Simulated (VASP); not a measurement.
# CrCd3S4 (a cell with a defect) in VASP: single point with PBE

Aim: the single point of CrCd3S4 (a cell with a defect) with PBE.

Everything below comes from runs of VASP 6.6.1. Logs are shortened: lines on timing, memory, paths and dates and some standing lists are left out, and cuts for length are marked.

### Step 1. The cell of the first run

The cell holds a defect, 8 atoms: a = 5.810 Å, b = 5.810 Å, c = 5.810 Å, α = 90.00°, β = 90.00°, γ = 90.00°.

### Step 2. Single point, PBE

Input file INCAR:

```
SYSTEM = CrCd3S4
  ALGO = Normal
  EDIFF = 1E-6
  ENCUT = 520
  GGA = PE
  ISIF = 2
  ISMEAR = 0
  LASPH = .True.
  LCHARG = .False.
  LREAL = .False.
  LWAVE = .False.
  NBANDS = 46
  NELM = 60
  PREC = Accurate
  SIGMA = 0.01
```

Input file KPOINTS:

```
k-points
0
Gamma
  3 3 3
  0 0 0
```

Input file POSCAR:

```
CrCd3S4
1.0
    5.8100000000      0.0000000000      0.0000000000
    0.0000000000      5.8100000000      0.0000000000
    0.0000000000      0.0000000000      5.8100000000
Cr S Cd
1 4 3
Direct
    0.9980368900      0.0065286900      0.0097648700
    0.2633747200      0.2478537400      0.2598569200
    0.2518729900      0.7390465200      0.7580656900
    0.7547382300      0.2595006400      0.7563521900
    0.7369558100      0.7482439800      0.2541840900
    0.0000249800      0.5074379500      0.4961157200
    0.4953755400      0.9921892200      0.5102339400
    0.5001506400      0.4928554600      0.9930396900
```

Potentials or basis: VASP PAW PBE potentials, release 64 (Cr_pv, S, Cd).

Launch:

```console
$ cat potpaw_PBE.64/Cr_pv/POTCAR potpaw_PBE.64/S/POTCAR potpaw_PBE.64/Cd/POTCAR > POTCAR
$ mpirun -np 1 vasp_std > vasp.out
```

OUTCAR:

```text
SYSTEM = CrCd3S4
   EDIFF = 1E-6
   ENCUT = 520
   GGA = PE
   ISIF = 2
   ISMEAR = 0
   LASPH = .True.
   LREAL = .False.
   NELM = 60
   PREC = Accurate

 ion  position               nearest neighbor table
   1  0.998  0.007  0.010-   4 2.52   2 2.54   5 2.56   3 2.59
   2  0.263  0.248  0.260-   7 2.48   8 2.51   1 2.54   6 2.55
   3  0.252  0.739  0.758-   8 2.45   7 2.50   6 2.50   1 2.59
   4  0.755  0.260  0.756-   8 2.43   1 2.52   6 2.53   7 2.59
   5  0.737  0.748  0.254-   7 2.49   6 2.50   8 2.53   1 2.56
   6  0.000  0.507  0.496-   3 2.50   5 2.50   4 2.53   2 2.55
   7  0.495  0.992  0.510-   2 2.48   5 2.49   3 2.50   4 2.59
   8  0.500  0.493  0.993-   4 2.43   3 2.45   2 2.51   5 2.53

  LATTYP: Found a simple cubic cell.
 ALAT       =     5.8100000000

  Lattice vectors:

 A1 = (   5.8100000000,   0.0000000000,   0.0000000000)
 A2 = (   0.0000000000,   5.8100000000,   0.0000000000)
 A3 = (   0.0000000000,   0.0000000000,   5.8100000000)

Analysis of symmetry for initial positions (statically):
=====================================================================
 Subroutine PRICEL returns:
 Original cell was already a primitive cell.

 Routine SETGRP: Setting up the symmetry group for a
 simple cubic supercell.

 Subroutine GETGRP returns: Found  1 space group operations
 (whereof  1 operations were pure point group operations)
 out of a pool of 48 trial point group operations.

The static configuration has the point symmetry C_1 .

Analysis of symmetry for dynamics (positions and initial velocities):
=====================================================================
 Subroutine PRICEL returns:
 Original cell was already a primitive cell.

 Routine SETGRP: Setting up the symmetry group for a
 simple cubic supercell.

 Subroutine GETGRP returns: Found  1 space group operations
 (whereof  1 operations were pure point group operations)
 out of a pool of 48 trial point group operations.

The dynamic configuration has the point symmetry C_1 .

 Subroutine INISYM returns: Found  1 space group operations
 (whereof  1 operations are pure point group operations),
 and found     1 'primitive' translations

----------------------------------------------------------------------------------------

                                     Primitive cell

  volume of cell :     196.1229

  direct lattice vectors                    reciprocal lattice vectors
     5.810000000  0.000000000  0.000000000     0.172117040  0.000000000  0.000000000
     0.000000000  5.810000000  0.000000000     0.000000000  0.172117040  0.000000000
     0.000000000  0.000000000  5.810000000     0.000000000  0.000000000  0.172117040

  length of vectors
     5.810000000  5.810000000  5.810000000     0.172117040  0.172117040  0.172117040

  position of ions in fractional coordinates (direct lattice)
     0.998036890  0.006528690  0.009764870
     0.263374720  0.247853740  0.259856920
     0.251872990  0.739046520  0.758065690
     0.754738230  0.259500640  0.756352190
     0.736955810  0.748243980  0.254184090
     0.000024980  0.507437950  0.496115720
     0.495375540  0.992189220  0.510233940
     0.500150640  0.492855460  0.993039690

  ion indices of the primitive-cell ions
   primitive index   ion index
                 1           1
                 2           2
                 3           3
                 4           4
                 5           5
                 6           6
                 7           7
                 8           8

----------------------------------------------------------------------------------------

 KPOINTS: k-points

Automatic generation of k-mesh.
 Grid dimensions read from file:
 generate k-points for:    3    3    3

 Generating k-lattice:

  Cartesian coordinates                     Fractional coordinates (reciprocal lattice)
     0.057372347  0.000000000  0.000000000     0.333333333  0.000000000  0.000000000
     0.000000000  0.057372347  0.000000000     0.000000000  0.333333333  0.000000000
     0.000000000  0.000000000  0.057372347     0.000000000  0.000000000  0.333333333

  Length of vectors
     0.057372347  0.057372347  0.057372347

  Shift w.r.t. Gamma in fractional coordinates (k-lattice)
     0.000000000  0.000000000  0.000000000

 Subroutine IBZKPT returns following result:
 ===========================================

 Found     14 irreducible k-points:

 Following reciprocal coordinates:
            Coordinates               Weight
  0.000000  0.000000  0.000000      1.000000
  0.333333  0.000000  0.000000      2.000000
  0.000000  0.333333  0.000000      2.000000
  0.000000  0.000000  0.333333      2.000000
  0.333333  0.333333  0.000000      2.000000
  0.000000  0.333333  0.333333      2.000000
  0.333333  0.000000  0.333333      2.000000
 -0.333333  0.333333  0.000000      2.000000
 -0.333333  0.000000  0.333333      2.000000
  0.000000 -0.333333  0.333333      2.000000
  0.333333  0.333333  0.333333      2.000000
 -0.333333  0.333333  0.333333      2.000000
 -0.333333 -0.333333  0.333333      2.000000
  0.333333 -0.333333  0.333333      2.000000
   k-points           NKPTS =     14   k-points in BZ     NKDIM =     14   number of bands    NBANDS=     46
   number of dos      NEDOS =    301   number of ions     NIONS =      8
   total plane-waves  NPLWV = 110592
   dimension x,y,z NGX =    48 NGY =   48 NGZ =   48
   dimension x,y,z NGXF=    96 NGYF=   96 NGZF=   96
   ions per type =               1   4   3
   NGX,Y,Z   is equivalent  to a cutoff of  13.73, 13.73, 13.73 a.u.
   NGXF,Y,Z  is equivalent  to a cutoff of  27.47, 27.47, 27.47 a.u.
 SYSTEM =  CrCd3S4
   PREC   = accura    normal or accurate (medium, high low for compatibility)
   ISTART =      0    job   : 0-new  1-cont  2-samecut
   ICHARG =      2    charge: 1-file 2-atom 10-const
   ISPIN  =      1    spin polarized calculation?
   LNONCOLLINEAR =      F non collinear calculations
   LSORBIT =      F    spin-orbit coupling
   LASPH  =      T    aspherical Exc in radial PAW
   ENCUT  =  520.0 eV  38.22 Ry    6.18 a.u.  10.80 10.80 10.80*2*pi/ulx,y,z
   NELM   =     60;   NELMIN=  2; NELMDL= -5     # of ELM steps
   EDIFF  = 0.1E-05   stopping-criterion for ELM
   LREAL  =      F    real-space projection
   EDIFFG = 0.1E-04   stopping-criterion for IOM
   NSW    =      0    number of steps for IOM
   IBRION =     -1    ionic relax: 0-MD 1-quasi-New 2-CG
   NFREE  =      0    steps in history (QN), initial steepest desc. (CG)
   ISIF   =      2    stress and relaxation
   ISYM   =      2    0-nonsym 1-usesym 2-fastsym
   POTIM  = 0.5000    time-step for ionic-motion
   TEBEG  =    0.0;   TEEND  =   0.0 temperature during run
   PSTRESS=    0.0 pullay stress
   NELECT =      72.0000    total number of electrons
   NUPDOWN=      -1.0000    fix difference up-down
   EMIN   =  10.00;   EMAX   =-10.00  energy-range for DOS
   EFERMI =   0.00;   METHOD = LEGACY
   ISMEAR =     0;   SIGMA  =   0.01  broadening in eV -4-tet -1-fermi 0-gaus
   EFERMI_NEDOS =   21; number of points for ismear=-14 and -15
   IALGO  =     38    algorithm
   IMIX   =      4    mixing-type and parameters
     AMIX     =   0.40;   BMIX     =  1.00
     AMIX_MAG =   1.60;   BMIX_MAG =  1.00
  volume/ion in A,a.u.               =      24.52       165.44
  Fermi-wavevector in a.u.,A,eV,Ry     =   1.172221  2.215177 18.695797  1.374102
  Thomas-Fermi vector in A             =   2.308653
   LORBIT       =      0    0 simple, 1 ext, 2 COOP (PROOUT), +10 PAW based schemes
   GGA     = PE    functional components
   LHFCALC =     F    Hartree Fock is set to
   AEXX    =    0.0000 exact exchange contribution
   IVDW    =     0    specifies the selected vdW correction
   LEPSILON=     F    determine dielectric tensor
   LRPA    =     F    only Hartree local field effects (RPA)
 non-spin polarized calculation
 Gauss-broadening in eV      SIGMA  =   0.01
  energy-cutoff  :      520.00
  volume of cell :      196.12
 maximum number of plane-waves:      5315
 NGX is ok and might be reduce to    48
   NGX = 21   NGY = 21   NGZ = 21

 number of electron      71.9999998 magnetization

 Free energy of the ion-electron system (eV)
  ---------------------------------------------------
  ext. energy  EPLUGINS =         0.00000000
  ---------------------------------------------------
  free energy    TOTEN  =       -29.68862120 eV

  energy without entropy =      -29.68766503  energy(sigma->0) =      -29.68814311

 E-fermi :   3.1567     XC(G=0):  -9.1281

 val. band max:        3.1506563779   @ k =   0.0000   0.0000   0.0000
 cond. band min:       3.3729317282   @ k =   0.0000  -0.3333   0.3333
 fundamental gap:      0.2222753503
 Fermi energy:         3.1566818842

 k-point     1 :       0.0000    0.0000    0.0000
  band No.  band energies     occupation
      1     -39.8860      2.00000
      2     -39.8724      2.00000
      3     -39.8322      2.00000
      4     -10.7411      2.00000
      5     -10.1994      2.00000
      6     -10.1413      2.00000
[... 38 lines left out ...]
     45       6.5753      0.00000
     46       7.0929      0.00000

 k-point     2 :       0.3333    0.0000    0.0000
  band No.  band energies     occupation
      1     -39.8860      2.00000
      2     -39.8724      2.00000
      3     -39.8322      2.00000
      4     -10.5993      2.00000
      5     -10.3060      2.00000
      6     -10.1644      2.00000
[... 38 lines left out ...]
     45       7.1161      0.00000
     46       7.3486      0.00000

 k-point     3 :       0.0000    0.3333    0.0000
  band No.  band energies     occupation
      1     -39.8860      2.00000
      2     -39.8724      2.00000
      3     -39.8322      2.00000
      4     -10.5994      2.00000
      5     -10.3051      2.00000
      6     -10.1692      2.00000
[... 528 lines left out ...]
     45       7.8866      0.00000
     46       8.1816      0.00000

 k-point    14 :       0.3333   -0.3333    0.3333
  band No.  band energies     occupation
      1     -39.8860      2.00000
      2     -39.8724      2.00000
      3     -39.8322      2.00000
      4     -10.4163      2.00000
      5     -10.2995      2.00000
      6     -10.2439      2.00000
[... 38 lines left out ...]
     45       7.9499      0.00000
     46       8.2473      0.00000

------------------------ aborting loop because EDIFF is reached ----------------------------------------

  FORCE on cell =-STRESS in cart. coord.  units (eV):
  Direction    XX          YY          ZZ          XY          YZ          ZX
  --------------------------------------------------------------------------------------
  -------------------------------------------------------------------------------------
  Total       -0.0214227     -0.0216415      0.2511915     -1.0869039     -0.3181932     -0.2820197
  in kB       -0.1750072     -0.1767945      2.0520459     -8.8791897     -2.5993999     -2.3038891
  external PRESSURE =       0.5667481 kB  Pullay stress =       0.0000000 kB

 VOLUME and BASIS-vectors are now :
 -----------------------------------------------------------------------------
  energy-cutoff  :      520.00
  volume of cell :      196.12
      direct lattice vectors                 reciprocal lattice vectors
     5.810000000  0.000000000  0.000000000     0.172117040  0.000000000  0.000000000
     0.000000000  5.810000000  0.000000000     0.000000000  0.172117040  0.000000000
     0.000000000  0.000000000  5.810000000     0.000000000  0.000000000  0.172117040

 POSITION                                       TOTAL-FORCE (eV/Angst)
 -----------------------------------------------------------------------------------
      5.79859      0.03793      0.05673         0.070134     -0.140423     -0.006592
      1.53021      1.44003      1.50977        -1.395297     -0.717960     -0.985436
      1.46338      4.29386      4.40436        -1.240882      1.373816      0.820155
      4.38503      1.50770      4.39441         1.087509     -1.523688      0.534859
      4.28171      4.34730      1.47681         1.221484      0.965198     -1.007297
      0.00015      2.94821      2.88243         0.038451     -0.155762     -0.121222
      2.87813      5.76462      2.96446         0.235599      0.163554      0.302043
      2.90588      2.86349      5.76956        -0.016999      0.035264      0.463490
 -----------------------------------------------------------------------------------
    total drift:                               -0.000458     -0.000066     -0.000249

  FREE ENERGIE OF THE ION-ELECTRON SYSTEM (eV)
  ---------------------------------------------------
  free  energy   TOTEN  =       -29.6886211974 eV

  energy  without entropy=      -29.6876650268  energy(sigma->0) =      -29.68814311
```

It took 3.2 min on 1 thread of Oxide Virtual Turin-like, shared host; peak memory 0.35 GiB.

What came out:

```yaml
Free_energy: -29.6886 eV
Pressure: 0.1 GPa
Largest_force: 2.025 eV/Å
```

Forces in eV/Å, atoms in the order of the input:
```
Cr   0.070 -0.140 -0.007
S   -1.395 -0.718 -0.985
S   -1.241  1.374  0.820
S    1.088 -1.524  0.535
S    1.221  0.965 -1.007
Cd   0.038 -0.156 -0.121
Cd   0.236  0.164  0.302
Cd  -0.017  0.035  0.463
```

Stress tensor (GPa, compression positive):
```
-0.02 -0.89 -0.23
-0.89 -0.02 -0.26
-0.23 -0.26  0.21
```

Caveat: the k points lie up to 0.36 Å⁻¹ apart; the run has no spin polarisation.
